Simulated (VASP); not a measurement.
# Cd (R-3m) in VASP: single point with r2SCAN

Aim: the single point of Cd with r2SCAN.

Everything below comes from runs of VASP 6.6.1. Logs are shortened: lines on timing, memory, paths and dates and some standing lists are left out, and cuts for length are marked.

**1. The cell of the first run**

It takes space group R-3m (No. 166, trigonal). Conventional cell: a = 3.216 Å, b = 3.216 Å, c = 7.348 Å, α = 90.00°, β = 90.00°, γ = 120.00°. Cd (site symmetry -3m) has 12 Cd at 3.07 to 3.22 Å within 4.0 Å.

**2. Single point, r2SCAN**

POSCAR

```
Cd
1.0
    1.6080291515      0.9283960635      2.4492874100
   -1.6080291515      0.9283960635      2.4492874100
    0.0000000000     -1.8567921270      2.4492874100
Cd
1
Direct
    0.0000000000      0.0000000000      0.0000000000
```

INCAR.step1

```
PREC = Accurate ; ENCUT = 550
ISMEAR = 0 ; SIGMA = 0.1
LREAL = False ; LASPH = True
NELM = 120 ; NBANDS = 12
GGA = PE ; ALGO = Normal
EDIFF = 1E-5 ; LWAVE = True
LCHARG = False ; GGA_COMPAT = False
```

INCAR.step2

```
PREC = Accurate ; ENCUT = 550
EDIFF = 1E-6 ; ISMEAR = 0
SIGMA = 0.1 ; LREAL = False
LASPH = True ; NELM = 120
ALGO = Normal ; ISIF = 2
LWAVE = False ; LCHARG = False
METAGGA = R2SCAN ; LMIXTAU = True
NBANDS = 12 ; ISTART = 1
GGA_COMPAT = False
```

KPOINTS

```
Automatic mesh
0
Gamma
  9 9 9
```

Potentials or basis: VASP PAW PBE potentials, release 64 (Cd).

Started as:

```console
$ cat potpaw_PBE.64/Cd/POTCAR > POTCAR
$ cp INCAR.step1 INCAR
$ mpirun -np 1 vasp_std > vasp.out
$ cp INCAR.step2 INCAR
$ mpirun -np 1 vasp_std > vasp.out
```

OUTCAR:

```text
PREC = Accurate
   ENCUT = 550
   EDIFF = 1E-6
   ISMEAR = 0
   LREAL = False
   LASPH = True
   NELM = 120
   ISIF = 2
   METAGGA = R2SCAN
   ISTART = 1

 ion  position               nearest neighbor table
   1  0.000  0.000  0.000-

  LATTYP: Found a trigonal (rhomboedric) cell.
 ALAT       =     3.0735461310
 COS(alpha) =     0.4525576903

  Lattice vectors:

 A1 = (   1.6080291515,   0.9283960635,   2.4492874100)
 A2 = (  -1.6080291515,   0.9283960635,   2.4492874100)
 A3 = (   0.0000000000,  -1.8567921270,   2.4492874100)

Analysis of symmetry for initial positions (statically):
=====================================================================
 Subroutine PRICEL returns:
 Original cell was already a primitive cell.

 Routine SETGRP: Setting up the symmetry group for a
 trigonal (rhombohedral) supercell.

 Subroutine GETGRP returns: Found 12 space group operations
 (whereof 12 operations were pure point group operations)
 out of a pool of 12 trial point group operations.

The static configuration has the point symmetry D_3d.

Analysis of symmetry for dynamics (positions and initial velocities):
=====================================================================
 Subroutine PRICEL returns:
 Original cell was already a primitive cell.

 Routine SETGRP: Setting up the symmetry group for a
 trigonal (rhombohedral) supercell.

 Subroutine GETGRP returns: Found 12 space group operations
 (whereof 12 operations were pure point group operations)
 out of a pool of 12 trial point group operations.

The dynamic configuration has the point symmetry D_3d.

 Subroutine INISYM returns: Found 12 space group operations
 (whereof 12 operations are pure point group operations),
 and found     1 'primitive' translations

----------------------------------------------------------------------------------------

                                     Primitive cell

  volume of cell :      21.9391

  direct lattice vectors                    reciprocal lattice vectors
     1.608029152  0.928396064  2.449287410     0.310939637  0.179521083  0.136094005
    -1.608029152  0.928396064  2.449287410    -0.310939637  0.179521083  0.136094005
     0.000000000 -1.856792127  2.449287410     0.000000000 -0.359042166  0.136094005

  length of vectors
     3.073546131  3.073546131  3.073546131     0.383969862  0.383969862  0.383969862

  position of ions in fractional coordinates (direct lattice)
     0.000000000  0.000000000  0.000000000

  ion indices of the primitive-cell ions
   primitive index   ion index
                 1           1

----------------------------------------------------------------------------------------

 KPOINTS: Automatic mesh

Automatic generation of k-mesh.
 Grid dimensions read from file:
 generate k-points for:    9    9    9

 Generating k-lattice:

  Cartesian coordinates                     Fractional coordinates (reciprocal lattice)
     0.034548849  0.019946787  0.015121556     0.111111111  0.000000000  0.000000000
    -0.034548849  0.019946787  0.015121556     0.000000000  0.111111111  0.000000000
     0.000000000 -0.039893574  0.015121556     0.000000000  0.000000000  0.111111111

  Length of vectors
     0.042663318  0.042663318  0.042663318

  Shift w.r.t. Gamma in fractional coordinates (k-lattice)
     0.000000000  0.000000000  0.000000000

 Subroutine IBZKPT returns following result:
 ===========================================

 Found     85 irreducible k-points:

 Following reciprocal coordinates:
            Coordinates               Weight
  0.000000  0.000000  0.000000      1.000000
  0.111111 -0.000000  0.000000      6.000000
  0.222222 -0.000000  0.000000      6.000000
  0.333333 -0.000000  0.000000      6.000000
  0.444444 -0.000000  0.000000      6.000000
  0.111111  0.111111  0.000000      6.000000
[... 16 lines left out ...]
 -0.333333  0.333333  0.000000      6.000000
  0.444444  0.444444  0.000000      6.000000
 [... further k-points ...]
   k-points           NKPTS =     85   k-points in BZ     NKDIM =     85   number of bands    NBANDS=     12
   number of dos      NEDOS =    301   number of ions     NIONS =      1
   total plane-waves  NPLWV =  13824
   dimension x,y,z NGX =    24 NGY =   24 NGZ =   24
   dimension x,y,z NGXF=    48 NGYF=   48 NGZF=   48
   ions per type =               1
   NGX,Y,Z   is equivalent  to a cutoff of  12.98, 12.98, 12.98 a.u.
   NGXF,Y,Z  is equivalent  to a cutoff of  25.96, 25.96, 25.96 a.u.
 SYSTEM =  unknown system
   PREC   = accura    normal or accurate (medium, high low for compatibility)
   ISTART =      1    job   : 0-new  1-cont  2-samecut
   ICHARG =      0    charge: 1-file 2-atom 10-const
   ISPIN  =      1    spin polarized calculation?
   LNONCOLLINEAR =      F non collinear calculations
   LSORBIT =      F    spin-orbit coupling
   LASPH  =      T    aspherical Exc in radial PAW
   ENCUT  =  550.0 eV  40.42 Ry    6.36 a.u.   5.88  5.88  5.88*2*pi/ulx,y,z
   NELM   =    120;   NELMIN=  2; NELMDL=  0     # of ELM steps
   EDIFF  = 0.1E-05   stopping-criterion for ELM
   LREAL  =      F    real-space projection
   EDIFFG = 0.1E-04   stopping-criterion for IOM
   NSW    =      0    number of steps for IOM
   IBRION =     -1    ionic relax: 0-MD 1-quasi-New 2-CG
   NFREE  =      0    steps in history (QN), initial steepest desc. (CG)
   ISIF   =      2    stress and relaxation
   ISYM   =      2    0-nonsym 1-usesym 2-fastsym
   POTIM  = 0.5000    time-step for ionic-motion
   TEBEG  =    0.0;   TEEND  =   0.0 temperature during run
   PSTRESS=    0.0 pullay stress
   NELECT =      12.0000    total number of electrons
   NUPDOWN=      -1.0000    fix difference up-down
   EMIN   =  10.00;   EMAX   =-10.00  energy-range for DOS
   EFERMI =   0.00;   METHOD = LEGACY
   ISMEAR =     0;   SIGMA  =   0.10  broadening in eV -4-tet -1-fermi 0-gaus
   EFERMI_NEDOS =   21; number of points for ismear=-14 and -15
   IALGO  =     38    algorithm
   IMIX   =      4    mixing-type and parameters
     AMIX     =   0.40;   BMIX     =  1.00
     AMIX_MAG =   1.60;   BMIX_MAG =  1.00
  volume/ion in A,a.u.               =      21.94       148.05
  Fermi-wavevector in a.u.,A,eV,Ry     =   1.338842  2.530044 24.388398  1.792497
  Thomas-Fermi vector in A             =   2.467280
   LORBIT       =      0    0 simple, 1 ext, 2 COOP (PROOUT), +10 PAW based schemes
   METAGGA = R2SCAN    functional components
   LHFCALC =     F    Hartree Fock is set to
   AEXX    =    0.0000 exact exchange contribution
   IVDW    =     0    specifies the selected vdW correction
   LEPSILON=     F    determine dielectric tensor
   LRPA    =     F    only Hartree local field effects (RPA)
 non-spin polarized calculation
 Gauss-broadening in eV      SIGMA  =   0.10
  energy-cutoff  :      550.00
  volume of cell :       21.94
 maximum number of plane-waves:       655
   NGX = 11   NGY = 11   NGZ = 11

 number of electron      11.9999997 magnetization

 Free energy of the ion-electron system (eV)
  ---------------------------------------------------
  ext. energy  EPLUGINS =         0.00000000
  ---------------------------------------------------
  free energy    TOTEN  =       -20.07444170 eV

  energy without entropy =      -20.07315774  energy(sigma->0) =      -20.07379972

 E-fermi :   2.8525     XC(G=0): -11.7226

 val. band max:        2.8007082033   @ k =  -0.3333   0.2222   0.2222
 cond. band min:       2.9382915890   @ k =  -0.3333   0.4444   0.3333
 fundamental gap:      0.1375833857
 Fermi energy:         2.8525377750

 k-point     1 :       0.0000    0.0000    0.0000
  band No.  band energies     occupation
      1      -6.9056      2.00000
      2      -6.9056      2.00000
      3      -6.6830      2.00000
      4      -6.3317      2.00000
      5      -6.3317      2.00000
      6      -6.3069      2.00000
      7      16.7948      0.00000
      8      17.6064      0.00000
      9      17.6064      0.00000
     10      20.5977      0.00000
     11      21.0356      0.00000
     12      21.0356      0.00000

 k-point     2 :       0.1111   -0.0000    0.0000
  band No.  band energies     occupation
      1      -6.9265      2.00000
      2      -6.8771      2.00000
      3      -6.6428      2.00000
      4      -6.3376      2.00000
      5      -6.3366      2.00000
      6      -5.9742      2.00000
      7      14.1853      0.00000
      8      17.0054      0.00000
      9      17.2639      0.00000
     10      19.9206      0.00000
     11      21.7747      0.00000
     12      22.0102      0.00000

 k-point     3 :       0.2222   -0.0000    0.0000
  band No.  band energies     occupation
      1      -7.0541      2.00000
      2      -6.8481      2.00000
      3      -6.5799      2.00000
      4      -6.3012      2.00000
      5      -6.2761      2.00000
      6      -4.9261      2.00000
      7       9.8951      0.00000
      8      16.6815      0.00000
      9      16.7812      0.00000
     10      19.0027      0.00000
     11      21.7808      0.00000
     12      21.9885      0.00000
[... 286 lines left out ...]
 k-point    23 :      -0.3333    0.3333    0.0000
  band No.  band energies     occupation
      1      -7.2239      2.00000
      2      -6.7916      2.00000
      3      -6.5164      2.00000
      4      -6.2752      2.00000
      5      -6.0804      2.00000
      6       1.7047      2.00000
      7       4.5515      0.00000
      8       5.7516      0.00000
      9      13.1640      0.00000
     10      15.8042      0.00000
     11      23.4119      0.00000
     12      25.3885      0.00000

 k-point    24 :       0.4444    0.4444    0.0000
  band No.  band energies     occupation
      1      -7.4689      2.00000
      2      -7.3413      2.00000
      3      -6.0407      2.00000
      4      -5.9100      2.00000
      5      -5.8696      2.00000
      6       0.8664      2.00000
      7       5.5591      0.00000
      8       9.2895      0.00000
      9      10.9074      0.00000
     10      13.5257      0.00000
     11      15.1338      0.00000
     12      30.2892      0.00000

 [... further k-points ...]
[... 5 lines left out ...]
  --------------------------------------------------------------------------------------
  -------------------------------------------------------------------------------------
  Total        0.0622501      0.0622501     -0.0203916      0.0000000      0.0000000     -0.0000000
  in kB        4.5460286      4.5460286     -1.4891691      0.0000000      0.0000000     -0.0000000
  external PRESSURE =       2.5342960 kB  Pullay stress =       0.0000000 kB

 VOLUME and BASIS-vectors are now :
 -----------------------------------------------------------------------------
  energy-cutoff  :      550.00
  volume of cell :       21.94
      direct lattice vectors                 reciprocal lattice vectors
     1.608029152  0.928396064  2.449287410     0.310939637  0.179521083  0.136094005
    -1.608029152  0.928396064  2.449287410    -0.310939637  0.179521083  0.136094005
     0.000000000 -1.856792127  2.449287410     0.000000000 -0.359042166  0.136094005

 POSITION                                       TOTAL-FORCE (eV/Angst)
 -----------------------------------------------------------------------------------
      0.00000      0.00000      0.00000        -0.000000      0.000000      0.000000
 -----------------------------------------------------------------------------------
    total drift:                                0.000000     -0.000000      0.000000

  FREE ENERGIE OF THE ION-ELECTRON SYSTEM (eV)
  ---------------------------------------------------
  free  energy   TOTEN  =       -20.0744417048 eV

  energy  without entropy=      -20.0731577364  energy(sigma->0) =      -20.07379972
```

It took 51 s on 1 thread of Intel Xeon 8481C, shared host; peak memory 0.16 GiB.

Results:

```
Free energy            : -20.0744 eV
Pressure               : 0.3 GPa
Band gap on the k mesh : zero (bands 6 and 7 overlap by 1.94 eV)
```

Stress tensor (GPa, compression positive):
```
 0.45  0.00  0.00
 0.00  0.45  0.00
 0.00  0.00 -0.15
```

Levels at points of the mesh, in eV from the Fermi level:
```
           k point  band 4  band 5  band 6  band 7  band 8  band 9
(0.00, 0.00, 0.00)   -9.18   -9.18   -9.16   13.94   14.75   14.75
```

Caveat: the PAW data sets were made with another functional, which shifts forces and pressure a little.

The gap in the log of VASP goes by the Fermi energy; the results here count the filled bands.